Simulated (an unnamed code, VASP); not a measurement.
**W: VASP beside the unnamed code**

INCAR

```
ALGO = Normal
DIPOL = 0.5 0.5 0.500
EDIFF = 1E-6
ENCUT = 520
GGA = PE
IDIPOL = 3
ISIF = 2
ISMEAR = 0
LASPH = True
LCHARG = False
LDIPOL = True
LREAL = False
LWAVE = False
NBANDS = 43
NELM = 60
PREC = Accurate
SIGMA = 0.1
```

File KPOINTS:

```
k-points
0
Gamma
  12 12 1
```

File POSCAR:

```
W
1.0
    2.8270069242      0.0000000000      0.0000000000
   -1.4135034621      2.4482598130      0.0000000000
    0.0000000000      0.0000000000     24.2329659515
W
5
Direct
    0.6666666667      0.3333333333      0.3094957512
    0.3333333333      0.6666666667      0.4047478756
    0.0000000000      0.0000000000      0.5000000000
    0.6666666667      0.3333333333      0.5952521244
    0.3333333333      0.6666666667      0.6905042488
```

Input for the unnamed code:

```yaml
crystal:
  lattice:
    - [2.8270069242, 0.0, 0.0]
    - [-1.4135034621, 2.448259813, 0.0]
    - [0.0, 0.0, 24.2329659515]
  atoms:
    - { symbol: W, position: [0.6666666667, 0.3333333333, 0.3094957512] }
    - { symbol: W, position: [0.3333333333, 0.6666666667, 0.4047478756] }
    - { symbol: W, position: [0.0, 0.0, 0.5] }
    - { symbol: W, position: [0.6666666667, 0.3333333333, 0.5952521244] }
    - { symbol: W, position: [0.3333333333, 0.6666666667, 0.6905042488] }
basis:
  ecutwfc: 420
kpoints:
  mp_grid: { grid: [12, 12, 1] }
hamiltonian:
  xc: pbe
scf:
  occupations: { method: gaussian, width: 0.1 }
output:
  forces: true
  stress: true
  eigenvalues: true
  write_density: true
  write_potential: true
  elf: true
  volumetric_format: npy
efield:
  axis: 3
  dipole_correction: true
  ramp_width: 0.04
```

Alike in both runs: task single point; functional PBE; k mesh 12 × 12 × 1; occupations gaussian, width 0.1 eV; no spin polarisation.

|  | VASP | unnamed code |
| --- | --- | --- |
| version | VASP 6.6.1 | unnamed code |
| potentials or method | VASP PAW PBE potentials, release 64 (W_sv) | scalar-relativistic, plane waves, PAW |
| plane-wave cutoff (eV) | 520 | 420 |
| valence electrons in the cell | 70 | 70 |

The unnamed code gave:

* gap on the k mesh at the Fermi level (eV): none
* rms of the force components (eV/Å): 0.229

Question: What did VASP give for the same quantities?

Answer: gap on the k mesh at the Fermi level (eV): none; rms of the force components (eV/Å): 0.238.

Atom by atom the forces differ by 0.011 eV/Å (rms over components). A gap of «none» marks a metal or a gap that the smearing closes. The functional is the same, so the differences come from potentials, cutoffs and numerics. The unnamed code's warnings: xc potential rough in thin density.

Neither program's run includes spin-orbit coupling.

How long it took:

|  | VASP | unnamed code |
| --- | --- | --- |
| wall time | not given | 17 s |
| run on | 1 core | 1 thread |
| processor | AMD EPYC 9R45 (Zen 5) | Intel Xeon Platinum 8259CL (Skylake/Cascade Lake) |
| launch command | `mpirun -np 1 vasp_std > vasp.out` | `dft run input.yaml --threads 1 --pin off --max-ram 2560MiB --backend cpu --events-out ev --progress --plain --runs-dir out` |

Each run was timed once on a host shared with other jobs, which can slow it. A time includes anything else that the run computed. The unnamed code was a development build. These times show the scale of the cost.
